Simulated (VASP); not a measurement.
# Be in VASP: single point with revPBE

Aim: the single point of Be with revPBE.

Everything below comes from runs of VASP 6.6.1. Logs are shortened: lines on timing, memory, paths and dates and some standing lists are left out, and cuts for length are marked.

## (1) The cell of the first run

The cell holds a single atom in a box, 1 atom: a = 14.000 Å, b = 14.400 Å, c = 14.800 Å, α = 90.00°, β = 90.00°, γ = 90.00°.

## (2) Single point, revPBE, collinear spin, zero start

File INCAR:

```
ALGO = Normal ; EDIFF = 1E-6
ENCUT = 520 ; GGA = RE
GGA_COMPAT = F ; ISIF = 2
ISMEAR = -1 ; ISPIN = 2
ISYM = 0 ; LASPH = T
LCHARG = F ; LORBIT = 11
LREAL = F ; LWAVE = F
MAGMOM = 0.01 ; NBANDS = 11
NELM = 200 ; PREC = Accurate
SIGMA = 0.01
```

File KPOINTS:

```
k-points
0
Gamma
  1 1 1
```

File POSCAR:

```
Be
1.0
   14.0000000000      0.0000000000      0.0000000000
    0.0000000000     14.4000000000      0.0000000000
    0.0000000000      0.0000000000     14.8000000000
Be
1
Direct
    0.5000000000      0.5000000000      0.5000000000
```

Potentials or basis: VASP PAW PBE potentials, release 64 (Be).

The run is started by

```bash
$ cat potpaw_PBE.64/Be/POTCAR > POTCAR
$ mpirun -np 1 vasp_gam > vasp.out
```

OUTCAR:

```text
EDIFF = 1E-6
   ENCUT = 520
   GGA = RE
   ISIF = 2
   ISMEAR = -1
   ISPIN = 2
   ISYM = 0
   LASPH = T
   LORBIT = 11
   LREAL = F
   NELM = 200
   PREC = Accurate

 ion  position               nearest neighbor table
   1  0.500  0.500  0.500-

IMPORTANT INFORMATION: All symmetrisations will be switched off!
NOSYMM: (Re-)initialisation of all symmetry stuff for point group C_1.

----------------------------------------------------------------------------------------

                                     Primitive cell

  volume of cell :    2983.6800

  direct lattice vectors                    reciprocal lattice vectors
    14.000000000  0.000000000  0.000000000     0.071428571  0.000000000  0.000000000
     0.000000000 14.400000000  0.000000000     0.000000000  0.069444444  0.000000000
     0.000000000  0.000000000 14.800000000     0.000000000  0.000000000  0.067567568

  length of vectors
    14.000000000 14.400000000 14.800000000     0.071428571  0.069444444  0.067567568

  position of ions in fractional coordinates (direct lattice)
     0.500000000  0.500000000  0.500000000

  ion indices of the primitive-cell ions
   primitive index   ion index
                 1           1

----------------------------------------------------------------------------------------

 KPOINTS: k-points

Automatic generation of k-mesh.
 Grid dimensions read from file:
 generate k-points for:    1    1    1

 Generating k-lattice:

  Cartesian coordinates                     Fractional coordinates (reciprocal lattice)
     0.071428571  0.000000000  0.000000000     1.000000000  0.000000000  0.000000000
     0.000000000  0.069444444  0.000000000     0.000000000  1.000000000  0.000000000
     0.000000000  0.000000000  0.067567568     0.000000000  0.000000000  1.000000000

  Length of vectors
     0.071428571  0.069444444  0.067567568

  Shift w.r.t. Gamma in fractional coordinates (k-lattice)
     0.000000000  0.000000000  0.000000000

 Subroutine IBZKPT returns following result:
 ===========================================

 Found      1 irreducible k-points:

 Following reciprocal coordinates:
            Coordinates               Weight
  0.000000  0.000000  0.000000      1.000000
   k-points           NKPTS =      1   k-points in BZ     NKDIM =      1   number of bands    NBANDS=     11
   number of dos      NEDOS =    301   number of ions     NIONS =      1
   total plane-waves  NPLWV = ******
   dimension x,y,z NGX =   108 NGY =  108 NGZ =  112
   dimension x,y,z NGXF=   216 NGYF=  216 NGZF=  224
   ions per type =               1
   NGX,Y,Z   is equivalent  to a cutoff of  12.82, 12.47, 12.58 a.u.
   NGXF,Y,Z  is equivalent  to a cutoff of  25.65, 24.94, 25.16 a.u.
 SYSTEM =  unknown system
   PREC   = accura    normal or accurate (medium, high low for compatibility)
   ISTART =      0    job   : 0-new  1-cont  2-samecut
   ICHARG =      2    charge: 1-file 2-atom 10-const
   ISPIN  =      2    spin polarized calculation?
   LNONCOLLINEAR =      F non collinear calculations
   LSORBIT =      F    spin-orbit coupling
   LASPH  =      T    aspherical Exc in radial PAW
   ENCUT  =  520.0 eV  38.22 Ry    6.18 a.u.  26.03 26.77 27.52*2*pi/ulx,y,z
   NELM   =    200;   NELMIN=  2; NELMDL= -5     # of ELM steps
   EDIFF  = 0.1E-05   stopping-criterion for ELM
   LREAL  =      F    real-space projection
   EDIFFG = 0.1E-04   stopping-criterion for IOM
   NSW    =      0    number of steps for IOM
   IBRION =     -1    ionic relax: 0-MD 1-quasi-New 2-CG
   NFREE  =      0    steps in history (QN), initial steepest desc. (CG)
   ISIF   =      2    stress and relaxation
   ISYM   =      0    0-nonsym 1-usesym 2-fastsym
   POTIM  = 0.5000    time-step for ionic-motion
   TEBEG  =    0.0;   TEEND  =   0.0 temperature during run
   PSTRESS=    0.0 pullay stress
   NELECT =       2.0000    total number of electrons
   NUPDOWN=      -1.0000    fix difference up-down
   EMIN   =  10.00;   EMAX   =-10.00  energy-range for DOS
   EFERMI =   0.00;   METHOD = LEGACY
   ISMEAR =    -1;   SIGMA  =   0.01  broadening in eV -4-tet -1-fermi 0-gaus
   EFERMI_NEDOS =   21; number of points for ismear=-14 and -15
   IALGO  =     38    algorithm
   IMIX   =      4    mixing-type and parameters
     AMIX     =   0.40;   BMIX     =  1.00
     AMIX_MAG =   1.60;   BMIX_MAG =  1.00
  volume/ion in A,a.u.               =    2983.68     20134.87
  Fermi-wavevector in a.u.,A,eV,Ry     =   0.143274  0.270749  0.279293  0.020527
  Thomas-Fermi vector in A             =   0.807119
   LORBIT       =     11    0 simple, 1 ext, 2 COOP (PROOUT), +10 PAW based schemes
   GGA     = RE    functional components
   LHFCALC =     F    Hartree Fock is set to
   AEXX    =    0.0000 exact exchange contribution
   IVDW    =     0    specifies the selected vdW correction
   LEPSILON=     F    determine dielectric tensor
   LRPA    =     F    only Hartree local field effects (RPA)
 spin polarized calculation
  energy-cutoff  :      520.00
  volume of cell :     2983.68
 maximum number of plane-waves:     40220
 NGX is ok and might be reduce to   108

 number of electron       2.0000000 magnetization       0.0000503

 number of electron       2.0000000 magnetization      -0.0001050

 Free energy of the ion-electron system (eV)
  ---------------------------------------------------
  ext. energy  EPLUGINS =         0.00000000
  ---------------------------------------------------
  free energy    TOTEN  =        -0.08762371 eV

  energy without entropy =       -0.08762371  energy(sigma->0) =       -0.08762371

 E-fermi :  -5.3145     XC(G=0):  -0.3620

 val. band max:       -5.5720327637   @ k =   0.0000   0.0000   0.0000
 cond. band min:      -1.9492359882   @ k =   0.0000   0.0000   0.0000
 fundamental gap:      3.6227967755
 Fermi energy:        -5.3144677002

 spin component 1

 k-point     1 :       0.0000    0.0000    0.0000
  band No.  band energies     occupation
      1      -5.5720      1.00000
      2      -1.9491      0.00000
      3      -1.9489      0.00000
      4      -1.9487      0.00000
      5      -0.2024      0.00000
      6       0.5325      0.00000
      7       0.5340      0.00000
      8       0.5677      0.00000
      9       0.5696      0.00000
     10       0.6022      0.00000
     11       0.6103      0.00000
 Fermi energy:        -5.3144677002

 spin component 2

 k-point     1 :       0.0000    0.0000    0.0000
  band No.  band energies     occupation
      1      -5.5721      1.00000
      2      -1.9492      0.00000
      3      -1.9491      0.00000
      4      -1.9489      0.00000
      5      -0.2255      0.00000
      6       0.4890      0.00000
      7       0.5216      0.00000
      8       0.5234      0.00000
      9       0.5582      0.00000
     10       0.5982      0.00000
     11       0.6074      0.00000

------------------------ aborting loop because EDIFF is reached ----------------------------------------

  FORCE on cell =-STRESS in cart. coord.  units (eV):
  Direction    XX          YY          ZZ          XY          YZ          ZX
  --------------------------------------------------------------------------------------
  -------------------------------------------------------------------------------------
  Total       -0.0001496     -0.0000750     -0.0000588     -0.0000000     -0.0000001     -0.0000000
  in kB       -0.0000803     -0.0000403     -0.0000316     -0.0000000     -0.0000000     -0.0000000
  external PRESSURE =      -0.0000507 kB  Pullay stress =       0.0000000 kB

 VOLUME and BASIS-vectors are now :
 -----------------------------------------------------------------------------
  energy-cutoff  :      520.00
  volume of cell :     2983.68
      direct lattice vectors                 reciprocal lattice vectors
    14.000000000  0.000000000  0.000000000     0.071428571  0.000000000  0.000000000
     0.000000000 14.400000000  0.000000000     0.000000000  0.069444444  0.000000000
     0.000000000  0.000000000 14.800000000     0.000000000  0.000000000  0.067567568

 POSITION                                       TOTAL-FORCE (eV/Angst)
 -----------------------------------------------------------------------------------
      7.00000      7.20000      7.40000         0.000000     -0.000000      0.000000
 -----------------------------------------------------------------------------------
    total drift:                                0.000000     -0.000000      0.000000

  FREE ENERGIE OF THE ION-ELECTRON SYSTEM (eV)
  ---------------------------------------------------
  free  energy   TOTEN  =        -0.0876237068 eV

  energy  without entropy=       -0.0876237068  energy(sigma->0) =       -0.08762371

 total charge

# of ion       s       p       d       tot
------------------------------------------
    1        0.671   0.000   0.000   0.671

 magnetization (x)

# of ion       s       p       d       tot
------------------------------------------
    1        0.000   0.000   0.000   0.000
```

It took 3.8 min on 1 thread of Intel Xeon 8481C, shared host; peak memory 2.6 GiB.

What came out:

- Free energy: -0.0876 eV
- Pressure: 0.0 GPa
- Band gap on the k mesh: 3.62 eV
- Net moment: 0.00 μB per cell
- Valence electrons inside the program's atomic spheres: Be 0.67

Caveat: the PAW data sets were made with another functional, which shifts forces and pressure a little.
